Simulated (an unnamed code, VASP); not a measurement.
Given: the input of a run of VASP 6.6.1 on Nb2Si.

File INCAR:

```
SYSTEM = Nb2Si
ALGO = Normal
EDIFF = 1E-7
ENCUT = 520
GGA = PE
ISIF = 2
ISMEAR = -1
LASPH = .True.
LCHARG = .False.
LREAL = .False.
LWAVE = .False.
NBANDS = 22
NELM = 60
PREC = Accurate
SIGMA = 0.05
```

Contents of KPOINTS:

```
k-points
0
Gamma
  9 9 1
  0 0 0
```

File POSCAR:

```
Nb2Si
1.0
    3.4801800000      0.0000000000      0.0000000000
   -1.7400900000      3.0139300000      0.0000000000
    0.0000000000      0.0000000000     29.1601700000
Nb Si
2 1
Direct
    0.3333300000      0.6666700000      0.2446500000
    0.6666700000      0.3333300000      0.3383400000
    0.0000000000      0.0000000000      0.2914900000
```

Potentials or basis: VASP PAW PBE potentials, release 64 (Nb_sv, Si).

Run with:

```bash
$ cat potpaw_PBE.64/Nb_sv/POTCAR potpaw_PBE.64/Si/POTCAR > POTCAR
$ mpirun -np 1 vasp_std > vasp.out
```

Q: Translate it to the unnamed code. Potentials there: all-electron LAPW, scalar-relativistic.

A: As run (the cutoff follows the program's own potentials):

input.yaml

```yaml
crystal:
  lattice:
    - [3.48018, 0.0, 0.0]
    - [-1.74009, 3.01393, 0.0]
    - [0.0, 0.0, 29.16017]
  atoms:
    - { symbol: Nb, position: [0.33333, 0.66667, 0.24465] }
    - { symbol: Nb, position: [0.66667, 0.33333, 0.33834] }
    - { symbol: Si, position: [0.0, 0.0, 0.29149] }
kpoints:
  mp_grid: { grid: [9, 9, 1] }
scf:
  occupations: { method: fermi_dirac, width: 0.05 }
hamiltonian:
  xc: pbe
  pseudopotentials: { kind: all_electron, lapw: { basis_error: 0.002 } }
output:
  forces: true
  stress: true
  eigenvalues: true
```

Potentials or basis: all-electron LAPW, scalar-relativistic.

The run is started by

```console
$ dft run input.yaml --threads 4 --pin off --max-ram 14336MiB --backend cpu --events-out ev --progress --plain --runs-dir out
```

Both were run:

|  | VASP | unnamed code | unnamed code less VASP |
| --- | --- | --- | --- |
| gap on the k mesh at the Fermi level (eV) | none | none | - |
| rms of the force components (eV/Å) | 0.006 | 0.002 | -0.0031 |

Atom by atom the forces differ by 0.003 eV/Å (rms over components). A gap of «none» marks a metal or a gap that the smearing closes. The unnamed code ran all-electron here, and VASP with PAW potentials.

Run times:

|  | VASP | unnamed code |
| --- | --- | --- |
| wall time | not given | 30 s |
| run on | 1 core | 4 threads |
| processor | Intel Xeon 8259CL | Intel Xeon at 2.5 GHz (Skylake/Cascade Lake) |
| launch command | `mpirun -np 1 vasp_std > vasp.out` | `dft run input.yaml --threads 4 --pin off --max-ram 14336MiB --backend cpu --events-out ev --progress --plain --runs-dir out` |

Each run was timed once on a shared host, so it is rough. A time includes anything else that the run computed. The unnamed code was a development build.
